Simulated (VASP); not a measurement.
Wanted: the native input for a VASP 6.6.1 run.

* Task: single point
* Functional: PBE
* Potentials or basis: VASP PAW PBE potentials, release 64 (Se, Te, Ca_sv)
* Cutoff: 520 eV
* k mesh: 8 × 8 × 8
* Occupations: gaussian, width 0.01 eV
* Spin: no spin polarisation
* Dipole correction: no
* Further INCAR settings: ALGO = Normal; EDIFF = 1e-07; NBANDS = 24

The structure of Ca2TeSe lies in POSCAR:

```
Ca2TeSe
1.0
    2.1746038046      1.2555080920      7.1289947540
   -2.1746038046      1.2555080920      7.1289947540
    0.0000000000     -2.5110161839      7.1289947540
Se Te Ca
1 1 2
Direct
    1.0000000000      0.0000000000      0.0000000000
    0.5000000000      0.5000000000      0.5000000000
    0.2553825653      0.2553825653      0.2553825653
    0.7446174347      0.7446174347      0.7446174347
```

These files were run (other wordings do the same):

INCAR

```
SYSTEM = Ca2TeSe
PREC = Accurate ; ENCUT = 520
EDIFF = 1E-7 ; ISMEAR = 0
SIGMA = 0.01 ; LREAL = .FALSE.
LASPH = .TRUE. ; NELM = 60
ALGO = Normal ; ISIF = 2
LWAVE = .FALSE. ; LCHARG = .TRUE.
GGA = PE ; LELF = .TRUE.
LVHAR = .TRUE. ; NBANDS = 24
```

KPOINTS

```
regular mesh
0
G
  8 8 8
  0 0 0
```

Potentials or basis: VASP PAW PBE potentials, release 64 (Se, Te, Ca_sv).

Launch:

```bash
$ cat potpaw_PBE.64/Se/POTCAR potpaw_PBE.64/Te/POTCAR potpaw_PBE.64/Ca_sv/POTCAR > POTCAR
$ mpirun -np 1 vasp_std > vasp.out
```

It gave:

| Property | Result |
| --- | --- |
| Pressure | 0.5 GPa |
| Largest force | 0.009 eV/Å |
| Band gap on the k mesh | 1.54 eV (least direct gap 2.43 eV) |

Caveat: spin-orbit coupling is left out, which moves the levels of the heavy elements.

It took 4.7 min on 1 thread of Intel(R) Xeon(R) 6975P-C (Granite Rapids), with other jobs on the host, peak memory 0.54 GiB.
